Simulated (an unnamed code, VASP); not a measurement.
## Two plane-wave programs on ZrAgAu

```
Zr Ag Au
1.0
    -1.76582    1.76582    4.39659
     1.76582   -1.76582    4.39659
     1.76582    1.76582   -4.39659
Zr Ag Au
1 1 1
Direct
  0.00226 0.00226 0.00000
  0.32917 0.32917 0.00000
  0.66857 0.66857 0.00000
```

Alike in both runs: functional PBEsol; k mesh 16 × 16 × 16; occupations fermi-dirac, width 0.15 eV; no spin polarisation.

The unnamed code relaxed the structure, and its values are those at the end. VASP's run is a single point on that final structure, the one shown.

|  | VASP | unnamed code |
| --- | --- | --- |
| version | VASP 6.6.1 | unnamed code |
| potentials or method | VASP PAW PBE potentials, release 64 (Zr_sv, Ag, Au) | scalar-relativistic, plane waves, PAW |
| plane-wave cutoff (eV) | 520 | 420 |
| valence electrons in the cell | 34 | 50 |

The unnamed code gave:

| Item | Value |
| --- | --- |
| gap on the k mesh at the Fermi level (eV) | none |
| pressure (GPa) | 0.0 |

Q: Which values does VASP return?

A: gap on the k mesh at the Fermi level (eV): none; pressure (GPa): -0.2.

VASP's potentials were made for PBE, not for PBEsol. A gap of «none» marks a metal or a gap that the smearing closes. The functional is the same, so the differences come from potentials, cutoffs and numerics. VASP's potentials hold 34 valence electrons a cell and the unnamed code's 50, so a difference there can come from the potentials and not from the codes.

Neither program's run includes spin-orbit coupling.

Cost of the runs:

|  | unnamed code | VASP |
| --- | --- | --- |
| wall time | 186 s | not given |
| run on | 1 thread | 1 core |
| processor | Intel Xeon 6975P-C (Granite Rapids) | AMD EPYC 9R45 (Zen 5) |
| launch command | `dft run input.yaml --threads 1 --pin off --max-ram 3072MiB --backend cpu --events-out ev --progress --plain --runs-dir out` | `mpirun -np 1 vasp_std > vasp.out` |

Each run was timed once on a host shared with other jobs, which can slow it. The unnamed code's time covers its whole relaxation, of 6 steps. The unnamed code was a development build.
